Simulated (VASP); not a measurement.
A run of VASP 6.6.1:

The input INCAR:

```
  PREC = Accurate
  ENCUT = 400
  EDIFF = 1E-6
  ISMEAR = -1
  SIGMA = 0.01
  LREAL = Auto
  LASPH = T
  NELM = 120
  ALGO = Normal
  ISIF = 2
  LWAVE = F
  LCHARG = T
  GGA = PE
  LELF = T
  LVHAR = T
  NBANDS = 263
  GGA_COMPAT = F
```

The input KPOINTS:

```
Automatic mesh
0
Gamma
  1 1 1
```

The input POSCAR:

```
Te35Mo18
1.0
   10.4191193500      0.0000000000      0.0000000000
   -5.2095596700      9.0232220400      0.0000000000
    0.0000000000      0.0000000000     13.7729284500
Te Mo
35 18
Direct
    0.1118093592      0.2212964494      0.6092773974
    0.2216360161      0.1098943366      0.1198432132
    0.2219232444      0.1104762795      0.3814726127
    0.1117000981      0.2223288966      0.8881514955
    0.1117977300      0.5565529672      0.6092814633
    0.2228704069      0.4444744884      0.1189297546
    0.2241126452      0.4451006505      0.3819847768
    0.1117153167      0.5554201124      0.8881614425
    0.1109243966      0.8884851735      0.6330226743
    0.2216467415      0.7778342336      0.1198305071
    0.2219262117      0.7775316809      0.3814720318
    0.1109162484      0.8884817379      0.8652337840
    0.4428989200      0.2212952304      0.6093051329
    0.5556976415      0.1108878841      0.1197388054
    0.5557222764      0.1109031780      0.3812309792
    0.4439736405      0.2223098347      0.8881862738
    0.5550211570      0.4445043004      0.1189566188
    0.5543475797      0.4451016480      0.3819740311
    0.4442553547      0.5551405006      0.8364904415
    0.4428796243      0.8876722710      0.6092856019
    0.5550201941      0.7765924377      0.1189597409
    0.5543446685      0.7753260386      0.3819731598
    0.4439806236      0.8877072918      0.8881636933
    0.7776150406      0.2218285210      0.6318485594
    0.8885501374      0.1108669382      0.1197497690
    0.8885624062      0.1109225724      0.3812331574
    0.7776076016      0.2218163303      0.8670804501
    0.7781441112      0.5565163949      0.6092939516
    0.8885567662      0.4437590012      0.1197536897
    0.8885687089      0.4437216531      0.3812214678
    0.7771223139      0.5554293109      0.8881782872
    0.7781201105      0.8876280518      0.6092793577
    0.8896118779      0.7778485300      0.1198222300
    0.8890583033      0.7775616037      0.3814805268
    0.7770757700      0.8877195933      0.8881346508
    0.1115057666      0.2223306698      0.2506011712
    0.2380497460      0.1427106630      0.7481994143
    0.1115246204      0.5552698335      0.2505934023
    0.1840316789      0.4250284414      0.7470523816
    0.1109769329      0.8885244056      0.2511784631
    0.2380294833      0.7613734838      0.7481912824
    0.4442046720      0.2223472936      0.2505962339
    0.5269568813      0.0964829410      0.7490065775
    0.4442670638      0.5551698692      0.2496461092
    0.5744497615      0.4249941964      0.7471111926
    0.4441984182      0.8879361457      0.2505968148
    0.5743806914      0.8154030752      0.7470530350
    0.7776024263      0.2218365004      0.2505813497
    0.9029555897      0.0965415675      0.7489802940
    0.7771529044      0.5552985372      0.2506086496
    0.9029522887      0.4724590596      0.7489953961
    0.7771592673      0.8879409112      0.2506171445
    0.8566868605      0.7613663910      0.7482028994
```

Potentials or basis: VASP PAW PBE potentials, release 64 (Te, Mo_sv).

Command:

```sh
$ cat potpaw_PBE.64/Te/POTCAR potpaw_PBE.64/Mo_sv/POTCAR > POTCAR
$ mpirun -np 1 vasp_gam > vasp.out
```

Hardware: 1 thread of Oxide Virtual Turin-like Processor, on a shared host.

Problem. Estimate the wall time of this run.

Solution. Wall time 17 min on 1 thread of Oxide Virtual Turin-like Processor, on a shared host, peak memory 0.79 GiB. Counts: scf iterations 25, k points 1.
